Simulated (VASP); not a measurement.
Here is a VASP 6.6.1 calculation.

INCAR

```
SYSTEM = Nb
PREC = Accurate
ENCUT = 520
EDIFF = 1E-8
ISMEAR = -1
SIGMA = 0.03
LREAL = .False.
LASPH = .True.
NELM = 60
ALGO = Normal
ISIF = 2
LWAVE = .False.
LCHARG = .False.
GGA = PE
LEFG = .True.
NBANDS = 12
```

Contents of KPOINTS:

```
Automatic mesh
0
Gamma
  13 13 13
  0 0 0
```

Contents of POSCAR:

```
Nb
1.0
    2.7525092996      0.0000000000      0.0000000000
    0.0000000000      2.7525092996      0.0000000000
    0.0000000000      0.0000000000      2.7525092996
Nb
1
Direct
    0.0000000000      0.0000000000      0.0000000000
```

Potentials or basis: VASP PAW PBE potentials, release 64 (Nb_sv).

Run with:

```sh
$ cat potpaw_PBE.64/Nb_sv/POTCAR > POTCAR
$ mpirun -np 1 vasp_std > vasp.out
```

Task: Predict the pressure.

Result: -5.1 GPa.

Caveat: without QUAD_EFG the Cq values of the log hold for a quadrupole moment of 1 mb, not for the nuclei.

Cost: the VASP run behind this took 32 s on one MPI rank of AMD EPYC 7R13. The host was shared with other jobs, which can slow a run.
